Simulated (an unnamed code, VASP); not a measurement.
## Two plane-wave programs on H5Pt2

```
H Pt
1.0
     3.98470    0.00000    0.00000
     0.00000    3.98470    0.00000
     0.00000    0.00000    4.31971
H Pt
5 2
Direct
  0.75210 0.75210 0.89055
  0.24790 0.24790 0.89055
  0.24790 0.75210 0.89055
  0.75210 0.24790 0.89055
  0.50000 0.50000 0.30292
  0.50000 0.00000 0.11924
  0.00000 0.50000 0.11924
```

Alike in both runs: functional PBE; k mesh 6 × 6 × 4; occupations gaussian, width 0.1 eV; no spin polarisation.

The unnamed code relaxed the structure, and its values are those at the end. VASP's run is a single point on that final structure, the one shown.

```csv
,VASP,unnamed code
version,VASP 6.6.1,unnamed code
potentials or method,"VASP PAW PBE potentials, release 64 (H, Pt)","scalar-relativistic, plane waves, PAW"
plane-wave cutoff (eV),520,420
valence electrons in the cell,25,41
```

The unnamed code gave:

| Item | Value |
| --- | --- |
| gap on the k mesh at the Fermi level (eV) | none |
| pressure (GPa) | 0.0 |
| rms of the force components (eV/Å) | 0.006 |

Problem. Estimate VASP's values.

Solution. gap on the k mesh at the Fermi level (eV): none; pressure (GPa): -0.1; rms of the force components (eV/Å): 0.022.

A gap of «none» marks a metal or a gap that the smearing closes. VASP's potentials hold 25 valence electrons a cell and the unnamed code's 41, so a difference there can come from the potentials and not from the codes.

The k mesh is coarse, so the values compare programs but aren't converged. Spin-orbit coupling is off throughout.

Cost of the runs:

|  | unnamed code | VASP |
| --- | --- | --- |
| wall time | 118 s | not given |
| run on | 1 thread | 1 core |
| processor | Arm Neoverse V2 | Intel Xeon 6975P-C (Granite Rapids) |
| launch command | `dft run input.yaml --threads 1 --pin off --max-ram 2560MiB --backend cpu --events-out ev --progress --plain --runs-dir out` | `mpirun -np 1 vasp_std > vasp.out` |

Each run was timed once on a host shared with other jobs, which can slow it. The unnamed code's time covers its whole relaxation, of 25 steps. The unnamed code was a development build. These times show the scale of the cost.
